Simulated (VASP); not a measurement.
Write the native input for VASP 6.6.1 that does the following.

```yaml
Task: electric field gradients
Functional: PBEsol
Potentials_or_basis: VASP PAW PBE potentials, release 64 (Bi_d, Te)
Cutoff: 520 eV
k_mesh: 7 × 7 × 7
Occupations: fermi-dirac, width 0.08 eV
Spin: no spin polarisation
Dipole_correction: no
Further_INCAR_settings: ALGO = Normal; EDIFF = 1e-08; NBANDS = 32
```

The structure of Bi2Te3 lies in POSCAR:

```
Bi2Te3
1.0
    2.3073185530      1.3897161683     10.2002613002
   -2.0786825638      1.3458561571     10.1564012890
    0.0763341108     -2.4306022254     10.1403474108
Bi Te
2 3
Direct
    0.4000000000      0.4000000000      0.4000000000
    0.6000000000      0.6000000000      0.6000000000
    0.0000000000      0.0000000000      0.0000000000
    0.2095000000      0.2095000000      0.2095000000
    0.7905000000      0.7905000000      0.7905000000
```

This cell differs from its parent crystal: equal xy, yz and zx shear strains of +2 %.

One way to write it, as run:

INCAR

```
SYSTEM = Bi2Te3
PREC = Accurate
ENCUT = 520
EDIFF = 1E-8
ISMEAR = -1
SIGMA = 0.08
LREAL = .False.
LASPH = .True.
NELM = 60
ALGO = Normal
ISIF = 2
LWAVE = .False.
LCHARG = .False.
GGA = PS
LEFG = .True.
NBANDS = 32
KPAR = 4
```

KPOINTS

```
regular mesh
0
Gamma
  7 7 7
  0 0 0
```

Potentials or basis: VASP PAW PBE potentials, release 64 (Bi_d, Te).

Run with:

```sh
$ cat potpaw_PBE.64/Bi_d/POTCAR potpaw_PBE.64/Te/POTCAR > POTCAR
$ mpirun -np 4 vasp_std > vasp.out
```

Results of the run:

The pressure is -0.5 GPa, the largest force is 0.174 eV/Å and the band gap on the k mesh is 0.21 eV. The largest electric field gradient by atom is Bi +56.0; Te +94.5, +27.2 (each value once) V/Å².

Caveat: the cell differs from its parent crystal (equal xy, yz and zx shear strains of +2 %); without QUAD_EFG the Cq values of the log hold for a quadrupole moment of 1 mb, not for the nuclei; the PAW data sets were made with another functional, which shifts forces and pressure a little; spin-orbit coupling is left out, which moves the levels of the heavy elements.

Run time: 53 min on 4 MPI ranks on Oxide Virtual Turin-like Processor, with other jobs on the host, peak memory 1.5 GiB a rank.
